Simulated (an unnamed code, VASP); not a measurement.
## ZnSe: VASP beside the unnamed code

```
Zn Se
1.0
     3.91981    0.00000    0.00000
     0.00000    3.91981    0.00000
     0.00000    0.00000    5.17334
Zn Se
2 2
Direct
  0.00000 0.00000 0.00000
  0.50000 0.50000 0.00000
  0.00000 0.50000 0.29850
  0.50000 0.00000 0.70150
```

Alike in both runs: task single point; functional LDA; k mesh 8 × 8 × 6; occupations gaussian, width 0.05 eV; no spin polarisation.

|  | VASP | unnamed code |
| --- | --- | --- |
| version | VASP 6.6.1 | unnamed code |
| potentials or method | VASP PAW LDA potentials, release 64 (Zn, Se) | scalar-relativistic, plane waves, PAW |
| plane-wave cutoff (eV) | 520 | 520 |
| valence electrons in the cell | 36 | 56 |

```tsv
	VASP	unnamed code	unnamed code less VASP
gap on the k mesh at the Fermi level (eV)	1.30	1.27	-0.024
least direct gap on the mesh (eV)	1.30	1.27	-0.024
pressure (GPa)	0.2	-0.1	-0.39
traceless stress, the component that is largest in VASP (GPa)	-1.73	-1.72	+0.005
rms of the force components (eV/Å)	0.221	0.247	+0.0253
```

LDA's correlation is that of Perdew and Zunger in VASP and of Perdew and Wang (1992) in the unnamed code. Atom by atom the forces differ by 0.025 eV/Å (rms over components). VASP's potentials hold 36 valence electrons a cell and the unnamed code's 56, so a difference there can come from the potentials and not from the codes.

Cost of the runs:

- unnamed code: 13 s of wall time on 1 thread of an Intel Xeon Platinum 8259CL (Skylake/Cascade Lake), started by `dft run input.yaml --threads 1 --pin off --max-ram 2048MiB --backend cpu --events-out ev --progress --plain --runs-dir out`.

Each run was timed once on a shared host, so it is rough. A time includes anything else that the run computed. The unnamed code was a development build. These times show the scale of the cost.
